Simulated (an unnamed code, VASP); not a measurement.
## HfO2: VASP beside the unnamed code

The input INCAR:

```
SYSTEM = HfO2
PREC = Accurate
ENCUT = 520
EDIFF = 1E-6
ISMEAR = 0
SIGMA = 0.02
LREAL = .False.
LASPH = .True.
NELM = 120
ALGO = Normal
ISIF = 2
LWAVE = .False.
LCHARG = .False.
LDIPOL = .True.
IDIPOL = 3
DIPOL = 0.5 0.5 0.500
GGA = PE
IVDW = 12
NBANDS = 18
GGA_COMPAT = .False.
NELMDL = -8
```

The input KPOINTS:

```
regular mesh
0
Gamma
  9 9 1
  0 0 0
```

File POSCAR:

```
HfO2
1.0
    3.0700000000      0.0000000000      0.0000000000
   -1.5350000000      2.6586979896      0.0000000000
    0.0000000000      0.0000000000     32.0000000000
Hf O
1 2
Direct
    0.0000000000      0.0000000000      0.5000000000
    0.3333333333      0.6666666667      0.5272656250
    0.6666666667      0.3333333333      0.4727343750
```

Input for the unnamed code:

```yaml
crystal:
  lattice:
    - [3.07, 0.0, 0.0]
    - [-1.535, 2.6586979896, 0.0]
    - [0.0, 0.0, 32.0]
  atoms:
    - { symbol: Hf, position: [0.0, 0.0, 0.5] }
    - { symbol: O, position: [0.3333333333, 0.6666666667, 0.527265625] }
    - { symbol: O, position: [0.6666666667, 0.3333333333, 0.472734375] }
  periodic: [true, true, false]
basis:
  ecutwfc: 420
kpoints:
  mp_grid: { grid: [9, 9, 1] }
hamiltonian:
  xc: pbe
  pseudopotentials: { kind: paw, paw: { folder: soft_1 } }
  dispersion: d3bj
scf:
  occupations: { method: gaussian, width: 0.02 }
output:
  forces: true
  stress: true
  eigenvalues: true
```

Alike in both runs: task single point; functional PBE; dispersion D3(BJ); k mesh 9 × 9 × 1; occupations gaussian, width 0.02 eV; no spin polarisation.

|  | VASP | unnamed code |
| --- | --- | --- |
| version | VASP 6.6.1 | unnamed code |
| potentials or method | VASP PAW PBE potentials, release 64 (Hf_pv, O), cutoff 520 eV | scalar-relativistic, plane waves, PAW |
| valence electrons in the cell | 22 | 38 |

The unnamed code gave:

- gap on the k mesh at the Fermi level (eV): 5.58
- least direct gap on the mesh (eV): 5.97
- rms of the force components (eV/Å): 1.967

Task: What did VASP give for the same quantities?

Result: gap on the k mesh at the Fermi level (eV): 5.64; least direct gap on the mesh (eV): 6.06; rms of the force components (eV/Å): 1.852.

Atom by atom the forces differ by 0.115 eV/Å (rms over components). VASP's potentials hold 22 valence electrons a cell and the unnamed code's 38, so a difference there can come from the potentials and not from the codes.

Neither program's run includes spin-orbit coupling.

How long it took:

- unnamed code: 5.5 s of wall time on 1 thread of an Arm Neoverse V2, started by `dft run input.yaml --threads 1 --pin off --max-ram 3072MiB --backend cpu --events-out ev --progress --plain --runs-dir out`.

Each time is that of a single run on a shared host, so it is rough. A run may also have computed things that aren't shown. The unnamed code was a development build.
